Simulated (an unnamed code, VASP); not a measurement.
In2Ge2O3: VASP beside the unnamed code

The input INCAR:

```
PREC     = Accurate       # precision mode
ENCUT    = 600            # plane-wave cutoff, eV
EDIFF    = 1E-7           # SCF threshold, eV
ISMEAR   = 0              # smearing method
SIGMA    = 0.15           # smearing width, eV
LREAL    = False          # projectors in reciprocal space
LASPH    = True           # aspherical terms in the spheres
NELM     = 100            # most SCF steps
ALGO     = Normal         # electronic algorithm
ISIF     = 3              # what is computed and relaxed
LWAVE    = False          # write WAVECAR
LCHARG   = False          # write CHGCAR
GGA      = PE             # functional
IBRION   = 2              # ionic algorithm
NSW      = 36             # ionic steps
EDIFFG   = -0.08          # ionic threshold
```

Contents of KPOINTS:

```
regular mesh
0
Gamma
  4 4 4
```

File POSCAR:

```
In2Ge2O3
1.0
   -2.1895402700      2.8564012300      5.1281470000
    2.1895402700     -2.8564012300      5.1281470000
    2.1895402700      2.8564012300     -5.1281470000
In Ge O
2 2 3
Direct
    0.0000000000      0.0000000000      0.0000000000
    0.5000000000      0.0000000000      0.5000000000
    0.7726682400      0.7726682400      0.0000000000
    0.2273317600      0.2273317600      0.0000000000
    0.7743222400      0.2743222400      0.5000000000
    0.2256777600      0.7256777600      0.5000000000
    0.0000000000      0.5000000000      0.5000000000
```

Input for the unnamed code:

```yaml
crystal:
  lattice:
    - [-2.18954027, 2.85640123, 5.128147]
    - [2.18954027, -2.85640123, 5.128147]
    - [2.18954027, 2.85640123, -5.128147]
  atoms:
    - { symbol: In, position: [0.0, 0.0, 0.0] }
    - { symbol: In, position: [0.5, 0.0, 0.5] }
    - { symbol: Ge, position: [0.77266824, 0.77266824, 0.0] }
    - { symbol: Ge, position: [0.22733176, 0.22733176, 0.0] }
    - { symbol: O, position: [0.77432224, 0.27432224, 0.5] }
    - { symbol: O, position: [0.22567776, 0.72567776, 0.5] }
    - { symbol: O, position: [0.0, 0.5, 0.5] }
basis:
  ecutwfc: 420
kpoints:
  mp_grid: { grid: [4, 4, 4] }
hamiltonian:
  xc: pbe
scf:
  occupations: { method: gaussian, width: 0.15 }
  lower_state_search: "off"
output:
  forces: true
  stress: true
  eigenvalues: true
relax:
  adjacent_minimum: "off"
  f_tol: 0.08
  max_steps: 16
  cell: { stress_tol: 0.8 }
```

Alike in both runs: task relaxation of cell and atoms; functional PBE; k mesh 4 × 4 × 4; occupations gaussian, width 0.15 eV; no spin polarisation.

```csv
,VASP,unnamed code
version,VASP 6.6.1,unnamed code
potentials or method,"VASP PAW PBE potentials, release 64 (In_d, Ge_d, O)","scalar-relativistic, plane waves, PAW"
plane-wave cutoff (eV),600,420
valence electrons in the cell,72,72
```

```tsv
	VASP	unnamed code	unnamed code less VASP
gap on the k mesh at the Fermi level, each at its own relaxed structure (eV)	none	none	-
relaxed volume (Å³/atom)	20.12	20.53	+0.407
relaxed length of the cell vector where the two differ most in proportion (Å)	7.046	7.241	+0.1954
```

A gap of «none» marks a metal or a gap that the smearing closes.

The k mesh is coarse, so the values compare programs but aren't converged.

Run times:

- unnamed code: 29 s of wall time on 1 thread of an AMD EPYC 9R45 (Zen 5), started by `dft run input.yaml --threads 1 --pin off --max-ram 2560MiB --backend cpu --events-out ev --progress --plain --runs-dir out`.

Each time is that of a single run on a host shared with other jobs, which can slow it. The unnamed code's time covers its whole relaxation, of 12 steps. The unnamed code was a development build. These times show the scale of the cost.
